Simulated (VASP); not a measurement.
# Mo (Im-3m) in VASP: a series of runs

Aim: see how the results for Mo move with the level of theory and the settings. Levels: LDA, PBE. Tasks: single point.

Everything below comes from runs of VASP 6.6.1. Logs are shortened: lines on timing, memory, paths and dates and some standing lists are left out, and cuts for length are marked.

## (1) The cell of the first run

Symmetry: Im-3m, No. 229, cubic system. The conventional cell has a = 3.117 Å, b = 3.117 Å, c = 3.117 Å, α = 90.00°, β = 90.00°, γ = 90.00°. Mo (site symmetry m-3m) has 14 Mo at 2.70 to 3.12 Å within 3.6 Å.

## (2) Single point, LDA (15.15 Å³/atom)

INCAR reads:

```
PREC = Accurate
ENCUT = 500
EDIFF = 1E-6
ISMEAR = -1
SIGMA = 0.03
LREAL = False
LASPH = True
NELM = 120
ALGO = Normal
ISIF = 2
LWAVE = False
LCHARG = True
LELF = True
LVHAR = True
NBANDS = 13
GGA_COMPAT = False
```

KPOINTS reads:

```
Automatic mesh
0
Gamma
  16 16 16
```

POSCAR reads:

```
Mo
1.0
   -1.5586769647      1.5586769647      1.5586769647
    1.5586769647     -1.5586769647      1.5586769647
    1.5586769647      1.5586769647     -1.5586769647
Mo
1
Direct
    0.0000000000      0.0000000000      0.0000000000
```

Potentials or basis: VASP PAW LDA potentials, release 64 (Mo_sv).

Started as:

```console
> cat potpaw_LDA.64/Mo_sv/POTCAR > POTCAR
> mpirun -np 1 vasp_std > vasp.out
```

OUTCAR:

```text
PREC = Accurate
   ENCUT = 500
   EDIFF = 1E-6
   ISMEAR = -1
   LREAL = False
   LASPH = True
   NELM = 120
   ISIF = 2

 ion  position               nearest neighbor table
   1  0.000  0.000  0.000-

  LATTYP: Found a body centered cubic cell.
 ALAT       =     3.1173539294

  Lattice vectors:

 A1 = (  -1.5586769647,   1.5586769647,   1.5586769647)
 A2 = (   1.5586769647,  -1.5586769647,   1.5586769647)
 A3 = (   1.5586769647,   1.5586769647,  -1.5586769647)

Analysis of symmetry for initial positions (statically):
=====================================================================
 Subroutine PRICEL returns:
 Original cell was already a primitive cell.

 Routine SETGRP: Setting up the symmetry group for a
 body centered cubic supercell.

 Subroutine GETGRP returns: Found 48 space group operations
 (whereof 48 operations were pure point group operations)
 out of a pool of 48 trial point group operations.

The static configuration has the point symmetry O_h .

Analysis of symmetry for dynamics (positions and initial velocities):
=====================================================================
 Subroutine PRICEL returns:
 Original cell was already a primitive cell.

 Routine SETGRP: Setting up the symmetry group for a
 body centered cubic supercell.

 Subroutine GETGRP returns: Found 48 space group operations
 (whereof 48 operations were pure point group operations)
 out of a pool of 48 trial point group operations.

The dynamic configuration has the point symmetry O_h .

 Subroutine INISYM returns: Found 48 space group operations
 (whereof 48 operations are pure point group operations),
 and found     1 'primitive' translations

----------------------------------------------------------------------------------------

                                     Primitive cell

  volume of cell :      15.1471

  direct lattice vectors                    reciprocal lattice vectors
    -1.558676965  1.558676965  1.558676965     0.000000000  0.320784878  0.320784878
     1.558676965 -1.558676965  1.558676965     0.320784878  0.000000000  0.320784878
     1.558676965  1.558676965 -1.558676965     0.320784878  0.320784878  0.000000000

  length of vectors
     2.699707695  2.699707695  2.699707695     0.453658325  0.453658325  0.453658325

  position of ions in fractional coordinates (direct lattice)
     0.000000000  0.000000000  0.000000000

  ion indices of the primitive-cell ions
   primitive index   ion index
                 1           1

[... 78 lines left out ...]
   ISYM   =      2    0-nonsym 1-usesym 2-fastsym
   POTIM  = 0.5000    time-step for ionic-motion
   TEBEG  =    0.0;   TEEND  =   0.0 temperature during run
   PSTRESS=    0.0 pullay stress
   NELECT =      14.0000    total number of electrons
   NUPDOWN=      -1.0000    fix difference up-down
   EMIN   =  10.00;   EMAX   =-10.00  energy-range for DOS
   EFERMI =   0.00;   METHOD = LEGACY
   ISMEAR =    -1;   SIGMA  =   0.03  broadening in eV -4-tet -1-fermi 0-gaus
   EFERMI_NEDOS =   21; number of points for ismear=-14 and -15
   IALGO  =     38    algorithm
   IMIX   =      4    mixing-type and parameters
     AMIX     =   0.40;   BMIX     =  1.00
     AMIX_MAG =   1.60;   BMIX_MAG =  1.00
  volume/ion in A,a.u.               =      15.15       102.22
  Fermi-wavevector in a.u.,A,eV,Ry     =   1.594684  3.013516 34.599862  2.543018
  Thomas-Fermi vector in A             =   2.692720
   LORBIT       =      0    0 simple, 1 ext, 2 COOP (PROOUT), +10 PAW based schemes
   GGA     = CA    functional components
   LHFCALC =     F    Hartree Fock is set to
   AEXX    =    0.0000 exact exchange contribution
   IVDW    =     0    specifies the selected vdW correction
   LEPSILON=     F    determine dielectric tensor
   LRPA    =     F    only Hartree local field effects (RPA)
 non-spin polarized calculation
  energy-cutoff  :      500.00
  volume of cell :       15.15
 maximum number of plane-waves:       402
   NGX =  9   NGY =  9   NGZ =  9

 number of electron      13.9999996 magnetization

 Free energy of the ion-electron system (eV)
  ---------------------------------------------------
  ext. energy  EPLUGINS =         0.00000000
  ---------------------------------------------------
  free energy    TOTEN  =       -12.13670241 eV

  energy without entropy =      -12.13546255  energy(sigma->0) =      -12.13608248

 E-fermi :  13.0009     XC(G=0): -13.7793

 val. band max:       13.0003610184   @ k =  -0.1250   0.1250   0.1250
 cond. band min:      13.0279820485   @ k =   0.1875   0.0000   0.0000
 fundamental gap:      0.0276210301
 Fermi energy:        13.0008977960

 k-point     1 :       0.0000    0.0000    0.0000
  band No.  band energies     occupation
      1     -47.9538      2.00000
      2     -21.3169      2.00000
      3     -21.3169      2.00000
      4     -21.3169      2.00000
      5       5.6549      2.00000
      6      11.5504      2.00000
      7      11.5504      2.00000
      8      11.5504      2.00000
      9      14.6683      0.00000
     10      14.6683      0.00000
     11      27.8517      0.00000
     12      27.8517      0.00000
     13      27.8517      0.00000
[... 354 lines left out ...]
  band No.  band energies     occupation
      1     -47.6819      2.00000
      2     -22.5493      2.00000
      3     -21.8277      2.00000
      4     -21.4538      2.00000
      5       8.6801      2.00000
      6       9.9389      2.00000
      7      11.1642      2.00000
      8      14.0896      0.00000
      9      15.4885      0.00000
     10      17.8489      0.00000
     11      26.5038      0.00000
     12      28.0603      0.00000
     13      30.9532      0.00000

 [... further k-points ...]

------------------------ aborting loop because EDIFF is reached ----------------------------------------

  FORCE on cell =-STRESS in cart. coord.  units (eV):
  Direction    XX          YY          ZZ          XY          YZ          ZX
  --------------------------------------------------------------------------------------
  -------------------------------------------------------------------------------------
  Total       -0.0587582     -0.0587582     -0.0587582      0.0000000     -0.0000000      0.0000000
  in kB       -6.2151344     -6.2151344     -6.2151344      0.0000000     -0.0000000      0.0000000
  external PRESSURE =      -6.2151344 kB  Pullay stress =       0.0000000 kB

 VOLUME and BASIS-vectors are now :
 -----------------------------------------------------------------------------
  energy-cutoff  :      500.00
  volume of cell :       15.15
      direct lattice vectors                 reciprocal lattice vectors
    -1.558676965  1.558676965  1.558676965     0.000000000  0.320784878  0.320784878
     1.558676965 -1.558676965  1.558676965     0.320784878  0.000000000  0.320784878
     1.558676965  1.558676965 -1.558676965     0.320784878  0.320784878  0.000000000

 POSITION                                       TOTAL-FORCE (eV/Angst)
 -----------------------------------------------------------------------------------
      0.00000      0.00000      0.00000        -0.000000     -0.000000      0.000000
 -----------------------------------------------------------------------------------
    total drift:                                0.000000     -0.000000      0.000000

  FREE ENERGIE OF THE ION-ELECTRON SYSTEM (eV)
  ---------------------------------------------------
  free  energy   TOTEN  =       -12.1367024128 eV

  energy  without entropy=      -12.1354625452  energy(sigma->0) =      -12.13608248
```

OSZICAR:

```text
N       E                     dE             d eps       ncg     rms          rms(c)
DAV:   1     0.928045280053E+02    0.92805E+02   -0.78249E+03  3783   0.108E+03
DAV:   2    -0.116964813708E+02   -0.10450E+03   -0.10077E+03  4200   0.315E+02
DAV:   3    -0.128514151422E+02   -0.11549E+01   -0.11528E+01  4270   0.341E+01
DAV:   4    -0.128541949289E+02   -0.27798E-02   -0.27798E-02  4235   0.199E+00
DAV:   5    -0.128542135675E+02   -0.18639E-04   -0.18639E-04  4320   0.147E-01    0.167E+01
DAV:   6    -0.122328499184E+02    0.62136E+00   -0.72193E-01  3865   0.109E+01    0.434E+00
DAV:   7    -0.121434501359E+02    0.89400E-01   -0.12785E-01  4125   0.422E+00    0.913E-01
DAV:   8    -0.121367056064E+02    0.67445E-02   -0.46410E-03  3915   0.860E-01    0.212E-01
DAV:   9    -0.121366912270E+02    0.14379E-04   -0.13551E-04  4391   0.140E-01    0.750E-02
DAV:  10    -0.121367023870E+02   -0.11160E-04   -0.77160E-06  4005   0.322E-02    0.374E-03
DAV:  11    -0.121367024128E+02   -0.25760E-07   -0.79908E-08  2090   0.361E-03
   1 F= -.12136702E+02 E0= -.12136082E+02  d E =-.123987E-02
```

stdout:

```text
POSCAR found type information on POSCAR Mo
 POSCAR found :  1 types and       1 ions
 scaLAPACK will be used
 LDA part: xc-table for (Slater(with rela. corr.)+CA(PZ))
 , standard interpolation
 POSCAR, INCAR and KPOINTS ok, starting setup
 FFT: planning ... GRIDC
 FFT: planning ... GRID_SOFT
 FFT: planning ... GRID
 WAVECAR not read
 entering main loop
```

It took 7.7 s on 1 thread of Intel Xeon 6975P-C (Granite Rapids), shared host; peak memory 0.13 GiB.

What came out:

```yaml
Free_energy: -12.1367 eV
Pressure: -0.6 GPa
Band_gap_on_the_k_mesh: zero (bands 7 and 8 overlap by 5.63 eV)
```

## (3) Single point, PBE

This run uses another cell than the first one, of 15.78 Å³/atom.

INCAR reads:

```
  PREC = Accurate
  ENCUT = 500
  EDIFF = 1E-6
  ISMEAR = -1
  SIGMA = 0.03
  LREAL = F
  LASPH = T
  NELM = 120
  ALGO = Normal
  ISIF = 2
  LWAVE = F
  LCHARG = T
  GGA = PE
  LELF = T
  LVHAR = T
  NBANDS = 13
  GGA_COMPAT = F
```

KPOINTS is that of step 2.

POSCAR reads:

```
Mo
1.0
   -1.5800313575      1.5800313575      1.5800313575
    1.5800313575     -1.5800313575      1.5800313575
    1.5800313575      1.5800313575     -1.5800313575
Mo
1
Direct
    0.0000000000      0.0000000000      0.0000000000
```

Potentials or basis: VASP PAW PBE potentials, release 64 (Mo_sv).

Started as:

```console
> cat potpaw_PBE.64/Mo_sv/POTCAR > POTCAR
> mpirun -np 1 vasp_std > vasp.out
```

Wall time 7.9 s (1 thread of Intel Xeon 6975P-C (Granite Rapids), shared host); peak memory 0.14 GiB.

The run converged. Its results:

- Free energy: -10.9409 eV
- Pressure: 0.5 GPa
- Band gap on the k mesh: zero (bands 7 and 8 overlap by 5.27 eV)

Levels at points of the mesh, in eV from the Fermi level:
```csv
k point,band 4,band 5,band 6,band 7,band 8,band 9,band 10,band 11
"(0.00, 0.00, 0.00)",-34.56,-7.21,-1.34,-1.34,-1.34,1.65,1.65,14.81
"(0.50, 0.00, 0.00)",-34.57,-5.27,-3.36,1.59,1.67,2.29,4.68,11.50
"(0.50, 0.50, 0.50)",-35.50,-5.37,-5.37,3.93,3.93,3.93,8.99,8.99
```

## (4) Single point, LDA

This run uses another cell than the first one, of 15.78 Å³/atom.

INCAR reads:

```
PREC     = Accurate       # precision mode
ENCUT    = 500            # plane-wave cutoff, eV
EDIFF    = 1E-6           # SCF threshold, eV
ISMEAR   = -1             # smearing method
SIGMA    = 0.03           # smearing width, eV
LREAL    = False          # projectors in reciprocal space
LASPH    = True           # aspherical terms in the spheres
NELM     = 120            # most SCF steps
ALGO     = Normal         # electronic algorithm
ISIF     = 2              # what is computed and relaxed
LWAVE    = False          # write WAVECAR
LCHARG   = False          # write CHGCAR
NBANDS   = 13             # bands
GGA_COMPAT= False
```

KPOINTS is that of step 3.

POSCAR is that of step 3.

Potentials or basis: VASP PAW LDA potentials, release 64 (Mo_sv).

Started as:

```console
> cat potpaw_LDA.64/Mo_sv/POTCAR > POTCAR
> mpirun -np 1 vasp_std > vasp.out
```

Wall time 7.3 s (1 thread of Intel Xeon 6975P-C (Granite Rapids), shared host); peak memory 0.13 GiB.

Results (log left out):

```
Free energy            : -12.1125 eV
Pressure               : -11.5 GPa
Band gap on the k mesh : zero (bands 7 and 8 overlap by 5.31 eV)
```

Levels at points of the mesh, in eV from the Fermi level:
```csv
k point,band 3,band 4,band 5,band 6,band 7,band 8,band 9,band 10,band 11,band 12
"(0.00, 0.00, 0.00)",-34.39,-34.39,-7.20,-1.36,-1.36,-1.36,1.61,1.61,14.81,14.81
"(0.50, 0.00, 0.00)",-34.84,-34.41,-5.29,-3.37,1.64,1.64,2.25,4.71,11.48,11.94
"(0.50, 0.50, 0.50)",-35.35,-35.35,-5.40,-5.40,3.96,3.96,3.96,8.97,8.97,8.97
```

Caveat: the cell stands under tension.

## (5) The runs side by side

```tsv
level	potentials or basis	cell	gap on the mesh (eV)	pressure (GPa)
LDA	VASP PAW LDA potentials, release 64 (Mo_sv)	a = 2.700 Å, angles 109.5°, 1 atom	none	-0.6
PBE	VASP PAW PBE potentials, release 64 (Mo_sv)	a = 2.737 Å, angles 109.5°, 1 atom	none	0.5
LDA	VASP PAW LDA potentials, release 64 (Mo_sv)	a = 2.737 Å, angles 109.5°, 1 atom	none	-11.5
```

Alike in all rows: task single point; no spin polarisation; k mesh 16 × 16 × 16; cutoff (eV) 500; smearing fermi-dirac 0.03 eV.

Caveats: the cell stands under tension (at least some runs).

Absolute energies hang on the potentials; compare differences alone.

The gap in the log of VASP goes by the Fermi energy; the results here count the filled bands.